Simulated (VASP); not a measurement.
# HfC (Fm-3m) in VASP: settings compared, part 2 of 2

VASP 6.6.1. The steps go on from the part before.

### Step 4. Single point, BLYP (12.98 Å³/atom)

This run uses another cell than the first one, of 12.98 Å³/atom.

INCAR

```
SYSTEM = HfC
PREC = Accurate
ENCUT = 600
EDIFF = 1E-6
ISMEAR = 0
SIGMA = 0.05
LREAL = .False.
LASPH = .True.
NELM = 120
ALGO = Normal
ISIF = 2
LWAVE = .False.
LCHARG = .False.
GGA = B5
ALDAX = 1.0
AGGAX = 1.0
AGGAC = 1.0
ALDAC = 0.0
NBANDS = 14
GGA_COMPAT = .False.
```

KPOINTS

```
regular mesh
0
Gamma
  8 8 8
  0 0 0
```

POSCAR

```
HfC
1.0
    0.0000000000      2.3499619046      2.3499619046
    2.3499619046      0.0000000000      2.3499619046
    2.3499619046      2.3499619046      0.0000000000
Hf C
1 1
Direct
    0.5000000000      0.5000000000      0.5000000000
    0.0000000000      0.0000000000      0.0000000000
```

Potentials or basis: VASP PAW PBE potentials, release 64 (Hf_pv, C).

On the command line:

```sh
cat potpaw_PBE.64/Hf_pv/POTCAR potpaw_PBE.64/C/POTCAR > POTCAR
mpirun -np 1 vasp_std > vasp.out
```

OUTCAR:

```text
SYSTEM = HfC
   PREC = Accurate
   ENCUT = 600
   EDIFF = 1E-6
   ISMEAR = 0
   LREAL = .False.
   LASPH = .True.
   NELM = 120
   ISIF = 2
   GGA = B5

 ion  position               nearest neighbor table
   1  0.500  0.500  0.500-   2 2.35   2 2.35   2 2.35   2 2.35   2 2.35   2 2.35
   2  0.000  0.000  0.000-   1 2.35   1 2.35   1 2.35   1 2.35   1 2.35   1 2.35

  LATTYP: Found a face centered cubic cell.
 ALAT       =     4.6999238092

  Lattice vectors:

 A1 = (   0.0000000000,   2.3499619046,   2.3499619046)
 A2 = (   2.3499619046,   0.0000000000,   2.3499619046)
 A3 = (   2.3499619046,   2.3499619046,   0.0000000000)

Analysis of symmetry for initial positions (statically):
=====================================================================
 Subroutine PRICEL returns:
 Original cell was already a primitive cell.

 Routine SETGRP: Setting up the symmetry group for a
 face centered cubic supercell.

 Subroutine GETGRP returns: Found 48 space group operations
 (whereof 48 operations were pure point group operations)
 out of a pool of 48 trial point group operations.

The static configuration has the point symmetry O_h .

Analysis of symmetry for dynamics (positions and initial velocities):
=====================================================================
 Subroutine PRICEL returns:
 Original cell was already a primitive cell.

 Routine SETGRP: Setting up the symmetry group for a
 face centered cubic supercell.

 Subroutine GETGRP returns: Found 48 space group operations
 (whereof 48 operations were pure point group operations)
 out of a pool of 48 trial point group operations.

The dynamic configuration has the point symmetry O_h .

 Subroutine INISYM returns: Found 48 space group operations
 (whereof 48 operations are pure point group operations),
 and found     1 'primitive' translations

----------------------------------------------------------------------------------------

                                     Primitive cell

  volume of cell :      25.9545

  direct lattice vectors                    reciprocal lattice vectors
     0.000000000  2.349961905  2.349961905    -0.212769407  0.212769407  0.212769407
     2.349961905  0.000000000  2.349961905     0.212769407 -0.212769407  0.212769407
[... 123 lines left out ...]
 number of electron      14.0000001 magnetization

 Free energy of the ion-electron system (eV)
  ---------------------------------------------------
  ext. energy  EPLUGINS =         0.00000000
  ---------------------------------------------------
  free energy    TOTEN  =       -19.13772442 eV

  energy without entropy =      -19.13727983  energy(sigma->0) =      -19.13750213

 E-fermi :   6.1469     XC(G=0): -11.4578

 val. band max:        6.1114540592   @ k =   0.5000   0.5000   0.0000
 cond. band min:       6.1967442305   @ k =   0.1250   0.1250   0.0000
 fundamental gap:      0.0852901713
 Fermi energy:         6.1468630635

 k-point     1 :       0.0000    0.0000    0.0000
  band No.  band energies     occupation
      1     -23.5252      2.00000
      2     -23.5252      2.00000
      3     -23.5252      2.00000
      4      -5.8082      2.00000
      5       7.1626      0.00000
      6       7.1626      0.00000
      7       7.1626      0.00000
      8       7.5750      0.00000
      9       7.5750      0.00000
     10       7.5750      0.00000
     11       9.4368      0.00000
     12       9.4368      0.00000
     13      12.8625      0.00000
     14      17.6375      0.00000
[... 377 lines left out ...]
      1     -24.0296      2.00000
      2     -23.7404      2.00000
      3     -23.6380      2.00000
      4      -2.8759      2.00000
      5       1.4749      2.00000
      6       3.5766      2.00000
      7       3.8054      2.00000
      8       9.9675      0.00000
      9      10.2563      0.00000
     10      11.8904      0.00000
     11      14.7583      0.00000
     12      15.3050      0.00000
     13      16.9755      0.00000
     14      18.8078      0.00000

 [... further k-points ...]

------------------------ aborting loop because EDIFF is reached ----------------------------------------

  FORCE on cell =-STRESS in cart. coord.  units (eV):
  Direction    XX          YY          ZZ          XY          YZ          ZX
  --------------------------------------------------------------------------------------
  -------------------------------------------------------------------------------------
  Total       -0.0182105     -0.0182105     -0.0182105      0.0000000      0.0000000      0.0000000
  in kB       -1.1241405     -1.1241405     -1.1241405      0.0000000      0.0000000      0.0000000
  external PRESSURE =      -1.1241405 kB  Pullay stress =       0.0000000 kB

 VOLUME and BASIS-vectors are now :
 -----------------------------------------------------------------------------
  energy-cutoff  :      600.00
  volume of cell :       25.95
      direct lattice vectors                 reciprocal lattice vectors
     0.000000000  2.349961905  2.349961905    -0.212769407  0.212769407  0.212769407
     2.349961905  0.000000000  2.349961905     0.212769407 -0.212769407  0.212769407
     2.349961905  2.349961905  0.000000000     0.212769407  0.212769407 -0.212769407

 POSITION                                       TOTAL-FORCE (eV/Angst)
 -----------------------------------------------------------------------------------
      2.34996      2.34996      2.34996        -0.000000      0.000000     -0.000000
      0.00000      0.00000      0.00000         0.000000     -0.000000      0.000000
 -----------------------------------------------------------------------------------
    total drift:                                0.000000      0.000000      0.000000

  FREE ENERGIE OF THE ION-ELECTRON SYSTEM (eV)
  ---------------------------------------------------
  free  energy   TOTEN  =       -19.1377244182 eV

  energy  without entropy=      -19.1372798340  energy(sigma->0) =      -19.13750213
```

OSZICAR:

```text
N       E                     dE             d eps       ncg     rms          rms(c)
DAV:   1     0.273566502229E+02    0.27357E+02   -0.83211E+03   812   0.110E+03
DAV:   2    -0.213782593391E+02   -0.48735E+02   -0.46145E+02  1058   0.216E+02
DAV:   3    -0.230601792465E+02   -0.16819E+01   -0.16776E+01   986   0.288E+01
DAV:   4    -0.230683416913E+02   -0.81624E-02   -0.81619E-02   950   0.251E+00
DAV:   5    -0.230684016934E+02   -0.60002E-04   -0.60002E-04   988   0.191E-01    0.511E+01
DAV:   6    -0.192324963708E+02    0.38359E+01   -0.16053E+01   890   0.208E+01    0.384E+01
DAV:   7    -0.191509979763E+02    0.81498E-01   -0.78650E-01  1028   0.600E+00    0.265E+01
DAV:   8    -0.191533679711E+02   -0.23700E-02   -0.15589E-01  1028   0.296E+00    0.106E+01
DAV:   9    -0.191377116362E+02    0.15656E-01   -0.49505E-02   884   0.130E+00    0.219E+00
DAV:  10    -0.191377248774E+02   -0.13241E-04   -0.16064E-03  1088   0.306E-01    0.404E-01
DAV:  11    -0.191377202346E+02    0.46428E-05   -0.13310E-04   896   0.820E-02    0.510E-02
DAV:  12    -0.191377246839E+02   -0.44493E-05   -0.83468E-06   998   0.273E-02    0.419E-02
DAV:  13    -0.191377244182E+02    0.26573E-06   -0.34540E-07   592   0.469E-03
   1 F= -.19137724E+02 E0= -.19137502E+02  d E =-.444584E-03
```

stdout:

```text
POSCAR found type information on POSCAR HfC
 POSCAR found :  2 types and       2 ions
 scaLAPACK will be used
 -----------------------------------------------------------------------------
|                                                                             |
|                                                                             |
|     You enforced a specific xc type in the INCAR file but a different       |
|     I HOPE YOU KNOW WHAT YOU ARE DOING!                                     |
|                                                                             |
 -----------------------------------------------------------------------------

 LDA part: xc-table for (Slater(with rela. corr.)+VWN5), standard interpolation
 POSCAR, INCAR and KPOINTS ok, starting setup
 FFT: planning ... GRIDC
 FFT: planning ... GRID_SOFT
 FFT: planning ... GRID
 WAVECAR not read
 entering main loop
```

Wall time 35 s (1 thread of Intel Xeon (Emerald Rapids), shared host); peak memory 0.16 GiB.

What came out:

| Property | Result |
| --- | --- |
| Free energy | -19.1377 eV |
| Pressure | -0.1 GPa |
| Band gap on the k mesh | zero (bands 7 and 8 overlap by 1.32 eV) |

Levels at points of the mesh, in eV from the Fermi level:
| k point | band 4 | band 5 | band 6 | band 7 | band 8 | band 9 | band 10 | band 11 |
| --- | --- | --- | --- | --- | --- | --- | --- | --- |
| (0.00, 0.00, 0.00) | -11.96 | 1.02 | 1.02 | 1.02 | 1.43 | 1.43 | 1.43 | 3.29 |
| (0.50, 0.00, 0.00) | -8.47 | -5.78 | -2.82 | -2.82 | 5.06 | 5.06 | 5.55 | 6.84 |
| (0.50, 0.50, 0.00) | -10.18 | -2.38 | -1.48 | -0.04 | -0.04 | 5.06 | 6.36 | 6.36 |

Caveat: the PAW data sets were made with another functional, which shifts forces and pressure a little; spin-orbit coupling is left out, which moves the levels of the heavy elements.

### Step 5. The runs side by side

```csv
level,cell,gap on the mesh (eV),pressure (GPa)
BLYP,"a = 3.288 Å, angles 60.0°, 2 atoms",none,7.5
PBEsol+D3(BJ),"a = 3.192 Å, angles 60.0°, 2 atoms",none,11.5
BLYP,"a = 3.323 Å, angles 60.0°, 2 atoms",none,-0.1
```

Alike in all rows: task single point; potentials or basis VASP PAW PBE potentials, release 64 (Hf_pv, C); no spin polarisation; k mesh 8 × 8 × 8; cutoff (eV) 600; smearing gaussian 0.05 eV.

Caveats: the PAW data sets were made with another functional, which shifts forces and pressure a little; spin-orbit coupling is left out, which moves the levels of the heavy elements; the cell stands under pressure (at least some runs).

Absolute energies hang on the potentials; compare differences alone.

The gap in the log of VASP goes by the Fermi energy; the results here count the filled bands.